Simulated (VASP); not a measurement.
Here is a VASP 6.6.1 calculation.

Contents of POSCAR:

```
Sn
1.0
    0.0000000000      3.2843643897      3.2843643897
    3.2843643897      0.0000000000      3.2843643897
    3.2843643897      3.2843643897      0.0000000000
Sn
2
Direct
    0.0000000000      0.0000000000      0.0000000000
    0.2500000000      0.2500000000      0.2500000000
```

The input INCAR.step1:

```
SYSTEM = Sn
PREC     = Accurate       ! precision mode
ENCUT    = 550            ! plane-wave cutoff, eV
ISMEAR   = 1              ! smearing method
SIGMA    = 0.05           ! smearing width, eV
LREAL    = .False.        ! projectors in reciprocal space
LASPH    = .True.         ! aspherical terms in the spheres
NELM     = 120            ! most SCF steps
NBANDS   = 21             ! bands
GGA      = PE             ! functional
ALGO     = Normal         ! electronic algorithm
EDIFF    = 1E-5           ! SCF threshold, eV
LWAVE    = .True.         ! write WAVECAR
LCHARG   = .False.        ! write CHGCAR
GGA_COMPAT= .False.
```

File INCAR.step2:

```
SYSTEM = Sn
PREC     = Accurate       ! precision mode
ENCUT    = 550            ! plane-wave cutoff, eV
EDIFF    = 1E-6           ! SCF threshold, eV
ISMEAR   = 1              ! smearing method
SIGMA    = 0.05           ! smearing width, eV
LREAL    = .False.        ! projectors in reciprocal space
LASPH    = .True.         ! aspherical terms in the spheres
NELM     = 120            ! most SCF steps
ALGO     = Normal         ! electronic algorithm
ISIF     = 2              ! what is computed and relaxed
LWAVE    = .False.        ! write WAVECAR
LCHARG   = .False.        ! write CHGCAR
METAGGA  = R2SCAN         ! meta-GGA
LMIXTAU  = .True.       
NBANDS   = 21             ! bands
ISTART   = 1            
GGA_COMPAT= .False.
```

The input KPOINTS:

```
regular mesh
0
Gamma
  6 6 6
  0 0 0
```

Potentials or basis: VASP PAW PBE potentials, release 64 (Sn_d).

The run is started by

```sh
$ cat potpaw_PBE.64/Sn_d/POTCAR > POTCAR
$ cp INCAR.step1 INCAR
$ mpirun -np 1 vasp_std > vasp.out
$ cp INCAR.step2 INCAR
$ mpirun -np 1 vasp_std > vasp.out
```

Problem. What does it give for the band gap on the k mesh?

Solution. Zero (filled and empty bands touch).

Problem. Estimate the pressure.

Solution. -0.1 GPa.

Caveat: the PAW data sets were made with another functional, which shifts forces and pressure a little; spin-orbit coupling is left out, which moves the levels of the heavy elements.

The r2SCAN single point behind this (2 atoms in its input) needed 75 s (wall time) on one MPI rank of Intel Xeon 8481C. The host was shared with other jobs.
